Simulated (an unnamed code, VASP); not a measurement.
Sr2AlO in VASP and in the unnamed code

```
Sr Al O
1.0
     3.72307    0.00000    0.00000
    -1.86154    3.22428    0.00000
     0.00000    0.00000    7.93393
Sr Al O
2 1 1
Direct
  0.33333 0.66667 0.18187
  0.66667 0.33333 0.81813
  0.00000 0.00000 0.50000
  0.00000 0.00000 0.00000
```

Change from the starting cell: species swapped into the CuNiSb2 type (P-3m1, No. 164).

Alike in both runs: task relaxation of cell and atoms; functional PBE; k mesh 6 × 6 × 2; occupations gaussian, width 0.1 eV; no spin polarisation.

|  | VASP | unnamed code |
| --- | --- | --- |
| version | VASP 6.6.1 | unnamed code |
| potentials or method | VASP PAW PBE potentials, release 64 (Sr_sv, Al, O), cutoff 600 eV | scalar-relativistic, plane waves, PAW |
| valence electrons in the cell | 29 | 29 |

```tsv
	VASP	unnamed code	unnamed code less VASP
gap on the k mesh at the Fermi level, each at its own relaxed structure (eV)	none	none	-
relaxed volume (Å³/atom)	24.68	24.75	+0.065
relaxed cell length with the largest relative difference (Å)	3.701	3.708	+0.0070
```

A gap of «none» marks a metal or a gap that the smearing closes.

The k mesh is coarse, so the values compare programs but aren't converged.

Cost of the runs:

- unnamed code: 3.6 s of wall time on 1 thread of an AMD EPYC 9R45 (Zen 5), started by `dft run input.yaml --threads 1 --pin off --max-ram 2560MiB --backend cpu --events-out ev --progress --plain --runs-dir out`.

Each time is that of a single run on a host shared with other jobs, which can slow it. The unnamed code's time covers its whole relaxation, of 5 steps. The unnamed code was a development build.
